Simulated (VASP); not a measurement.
# Li3SeF (Pm-3m) in VASP: settings compared

Li3SeF is run at these levels: r2SCAN, PBE; tasks: single point.

All numbers are computed with VASP 6.6.1; they aren't measurements. Logs are shortened: lines on timing, memory, paths and dates and some standing lists are left out, and cuts for length are marked.

## 1. The cell of the first run

It takes space group Pm-3m (No. 221, cubic). Conventional cell: a = 3.996 Å, b = 3.996 Å, c = 3.996 Å, α = 90.00°, β = 90.00°, γ = 90.00°. Within 2.6 Å of Li (site symmetry 4/mmm) lie 2 F at 2.00 Å. Within 3.7 Å of Se (site symmetry m-3m) lie 12 Li at 2.83 Å and 8 F at 3.46 Å. Within 2.6 Å of F (site symmetry m-3m) lie 6 Li at 2.00 Å.

## 2. Single point, r2SCAN

File POSCAR:

```
Li3SeF
1.0
    3.9962740045      0.0000000000      0.0000000000
    0.0000000000      3.9962740045      0.0000000000
    0.0000000000      0.0000000000      3.9962740045
Li Se F
3 1 1
Direct
    0.5000000000      0.0000000000      0.5000000000
    0.5000000000      0.5000000000      0.0000000000
    0.0000000000      0.5000000000      0.5000000000
    0.0000000000      0.0000000000      0.0000000000
    0.5000000000      0.5000000000      0.5000000000
```

File INCAR.step1:

```
PREC = Accurate ; ENCUT = 830
ISMEAR = 0 ; SIGMA = 0.02
LREAL = F ; LASPH = T
NELM = 120 ; NBANDS = 19
GGA = PE ; ALGO = Normal
EDIFF = 1E-5 ; LWAVE = T
LCHARG = F ; GGA_COMPAT = F
```

File INCAR.step2:

```
PREC = Accurate ; ENCUT = 830
EDIFF = 1E-6 ; ISMEAR = 0
SIGMA = 0.02 ; LREAL = F
LASPH = T ; NELM = 120
ALGO = Normal ; ISIF = 2
LWAVE = F ; LCHARG = F
METAGGA = R2SCAN ; LMIXTAU = T
NBANDS = 19 ; ISTART = 1
GGA_COMPAT = F
```

File KPOINTS:

```
regular mesh
0
Gamma
  6 6 6
```

Potentials or basis: VASP PAW PBE potentials, release 64 (Li_sv, Se, F).

On the command line:

```console
> cat potpaw_PBE.64/Li_sv/POTCAR potpaw_PBE.64/Se/POTCAR potpaw_PBE.64/F/POTCAR > POTCAR
> cp INCAR.step1 INCAR
> mpirun -np 1 vasp_std > vasp.out
> cp INCAR.step2 INCAR
> mpirun -np 1 vasp_std > vasp.out
```

OUTCAR:

```text
PREC = Accurate
   ENCUT = 830
   EDIFF = 1E-6
   ISMEAR = 0
   LREAL = F
   LASPH = T
   NELM = 120
   ISIF = 2
   METAGGA = R2SCAN
   ISTART = 1

 ion  position               nearest neighbor table
   1  0.500  0.000  0.500-   5 2.00   5 2.00
   2  0.500  0.500  0.000-   5 2.00   5 2.00
   3  0.000  0.500  0.500-   5 2.00   5 2.00
   4  0.000  0.000  0.000-
   5  0.500  0.500  0.500-   1 2.00   2 2.00   3 2.00   2 2.00   1 2.00   3 2.00

  LATTYP: Found a simple cubic cell.
 ALAT       =     3.9962740045

  Lattice vectors:

 A1 = (   3.9962740045,   0.0000000000,   0.0000000000)
 A2 = (   0.0000000000,   3.9962740045,   0.0000000000)
 A3 = (   0.0000000000,   0.0000000000,   3.9962740045)

Analysis of symmetry for initial positions (statically):
=====================================================================
 Subroutine PRICEL returns:
 Original cell was already a primitive cell.

 Routine SETGRP: Setting up the symmetry group for a
 simple cubic supercell.

 Subroutine GETGRP returns: Found 48 space group operations
 (whereof 48 operations were pure point group operations)
 out of a pool of 48 trial point group operations.

The static configuration has the point symmetry O_h .

Analysis of symmetry for dynamics (positions and initial velocities):
=====================================================================
 Subroutine PRICEL returns:
 Original cell was already a primitive cell.

 Routine SETGRP: Setting up the symmetry group for a
 simple cubic supercell.

 Subroutine GETGRP returns: Found 48 space group operations
 (whereof 48 operations were pure point group operations)
 out of a pool of 48 trial point group operations.

The dynamic configuration has the point symmetry O_h .

 Subroutine INISYM returns: Found 48 space group operations
 (whereof 48 operations are pure point group operations),
 and found     1 'primitive' translations

----------------------------------------------------------------------------------------

                                     Primitive cell

  volume of cell :      63.8213

  direct lattice vectors                    reciprocal lattice vectors
     3.996274005  0.000000000  0.000000000     0.250233092  0.000000000  0.000000000
     0.000000000  3.996274005  0.000000000     0.000000000  0.250233092  0.000000000
     0.000000000  0.000000000  3.996274005     0.000000000  0.000000000  0.250233092
[... 85 lines left out ...]
   EDIFF  = 0.1E-05   stopping-criterion for ELM
   LREAL  =      F    real-space projection
   EDIFFG = 0.1E-04   stopping-criterion for IOM
   NSW    =      0    number of steps for IOM
   IBRION =     -1    ionic relax: 0-MD 1-quasi-New 2-CG
   NFREE  =      0    steps in history (QN), initial steepest desc. (CG)
   ISIF   =      2    stress and relaxation
   ISYM   =      2    0-nonsym 1-usesym 2-fastsym
   POTIM  = 0.5000    time-step for ionic-motion
   TEBEG  =    0.0;   TEEND  =   0.0 temperature during run
   PSTRESS=    0.0 pullay stress
   NELECT =      22.0000    total number of electrons
   NUPDOWN=      -1.0000    fix difference up-down
   EMIN   =  10.00;   EMAX   =-10.00  energy-range for DOS
   EFERMI =   0.00;   METHOD = LEGACY
   ISMEAR =     0;   SIGMA  =   0.02  broadening in eV -4-tet -1-fermi 0-gaus
   EFERMI_NEDOS =   21; number of points for ismear=-14 and -15
   IALGO  =     38    algorithm
   IMIX   =      4    mixing-type and parameters
     AMIX     =   0.40;   BMIX     =  1.00
     AMIX_MAG =   1.60;   BMIX_MAG =  1.00
  volume/ion in A,a.u.               =      12.76        86.14
  Fermi-wavevector in a.u.,A,eV,Ry     =   1.147873  2.169165 17.927202  1.317612
  Thomas-Fermi vector in A             =   2.284551
   LORBIT       =      0    0 simple, 1 ext, 2 COOP (PROOUT), +10 PAW based schemes
   METAGGA = R2SCAN    functional components
   LHFCALC =     F    Hartree Fock is set to
   AEXX    =    0.0000 exact exchange contribution
   IVDW    =     0    specifies the selected vdW correction
   LEPSILON=     F    determine dielectric tensor
   LRPA    =     F    only Hartree local field effects (RPA)
 non-spin polarized calculation
 Gauss-broadening in eV      SIGMA  =   0.02
  energy-cutoff  :      830.00
  volume of cell :       63.82
 maximum number of plane-waves:      3499
 NGX is ok and might be reduce to    40

 number of electron      22.0000017 magnetization

 Free energy of the ion-electron system (eV)
  ---------------------------------------------------
  ext. energy  EPLUGINS =         0.00000000
  ---------------------------------------------------
  free energy    TOTEN  =       -35.03311751 eV

  energy without entropy =      -35.03311751  energy(sigma->0) =      -35.03311751

 E-fermi :   2.5698     XC(G=0):  -9.6263

 val. band max:        2.3321302881   @ k =   0.5000   0.5000   0.0000
 cond. band min:       7.0536963272   @ k =   0.0000   0.0000   0.0000
 fundamental gap:      4.7215660391
 Fermi energy:         2.5697780620

 k-point     1 :       0.0000    0.0000    0.0000
  band No.  band energies     occupation
      1     -44.6230      2.00000
      2     -44.5742      2.00000
      3     -44.5742      2.00000
      4     -23.2209      2.00000
      5      -9.6672      2.00000
      6      -4.0915      2.00000
[... 417 lines left out ...]
      6      -3.7540      2.00000
[... 11 lines left out ...]
     18      13.2964      0.00000
     19      18.5887      0.00000

------------------------ aborting loop because EDIFF is reached ----------------------------------------

  FORCE on cell =-STRESS in cart. coord.  units (eV):
  Direction    XX          YY          ZZ          XY          YZ          ZX
  --------------------------------------------------------------------------------------
  -------------------------------------------------------------------------------------
  Total       -0.6244225     -0.6244225     -0.6244225     -0.0000000     -0.0000000      0.0000000
  in kB      -15.6755694    -15.6755694    -15.6755694     -0.0000000     -0.0000000      0.0000000
  external PRESSURE =     -15.6755694 kB  Pullay stress =       0.0000000 kB

 VOLUME and BASIS-vectors are now :
 -----------------------------------------------------------------------------
  energy-cutoff  :      830.00
  volume of cell :       63.82
      direct lattice vectors                 reciprocal lattice vectors
     3.996274005  0.000000000  0.000000000     0.250233092  0.000000000  0.000000000
     0.000000000  3.996274005  0.000000000     0.000000000  0.250233092  0.000000000
     0.000000000  0.000000000  3.996274005     0.000000000  0.000000000  0.250233092

 POSITION                                       TOTAL-FORCE (eV/Angst)
 -----------------------------------------------------------------------------------
      1.99814      0.00000      1.99814         0.000000      0.000000      0.000000
      1.99814      1.99814      0.00000         0.000000      0.000000      0.000000
      0.00000      1.99814      1.99814         0.000000      0.000000      0.000000
      0.00000      0.00000      0.00000         0.000000      0.000000      0.000000
      1.99814      1.99814      1.99814         0.000000      0.000000      0.000000
 -----------------------------------------------------------------------------------
    total drift:                                0.000000      0.000000     -0.000000

  FREE ENERGIE OF THE ION-ELECTRON SYSTEM (eV)
  ---------------------------------------------------
  free  energy   TOTEN  =       -35.0331175119 eV

  energy  without entropy=      -35.0331175119  energy(sigma->0) =      -35.03311751
```

OUTCAR.step1:

```text
PREC = Accurate
   ENCUT = 830
   ISMEAR = 0
   LREAL = F
[... 666 lines left out ...]
      1.99814      1.99814      0.00000         0.000000      0.000000      0.000000
      0.00000      1.99814      1.99814         0.000000      0.000000      0.000000
      0.00000      0.00000      0.00000         0.000000      0.000000      0.000000
      1.99814      1.99814      1.99814         0.000000      0.000000      0.000000
 -----------------------------------------------------------------------------------
    total drift:                                0.000000      0.000000     -0.000000

  FREE ENERGIE OF THE ION-ELECTRON SYSTEM (eV)
  ---------------------------------------------------
  free  energy   TOTEN  =       -20.4986216615 eV

  energy  without entropy=      -20.4986216615  energy(sigma->0) =      -20.49862166
```

It took 4 min on 1 thread of Intel Xeon 8481C, shared host; peak memory 0.28 GiB.

Results:

- Free energy: -35.0331 eV
- Pressure: -1.6 GPa
- Band gap on the k mesh: 4.72 eV (least direct gap 4.81 eV)

Levels at points of the mesh, in eV from the valence-band top:
```
           k point  band 8  band 9  band 10  band 11  band 12  band 13  band 14  band 15
(0.00, 0.00, 0.00)   -6.42   -0.65    -0.65    -0.65     4.72     6.26     6.26    11.01
(0.50, 0.00, 0.00)   -6.00   -2.84    -0.50    -0.50     5.73     5.75     7.33     7.33
(0.50, 0.50, 0.00)   -6.26   -2.22    -2.22     0.00     4.81     4.81     7.10     7.10
(0.50, 0.50, 0.50)   -6.09   -2.71    -2.71    -2.71     6.92     6.92     6.92     7.60
```

Caveat: the PAW data sets were made with another functional, which shifts forces and pressure a little. A k mesh can miss the band edges.

(Continued in part 2 of 2.)
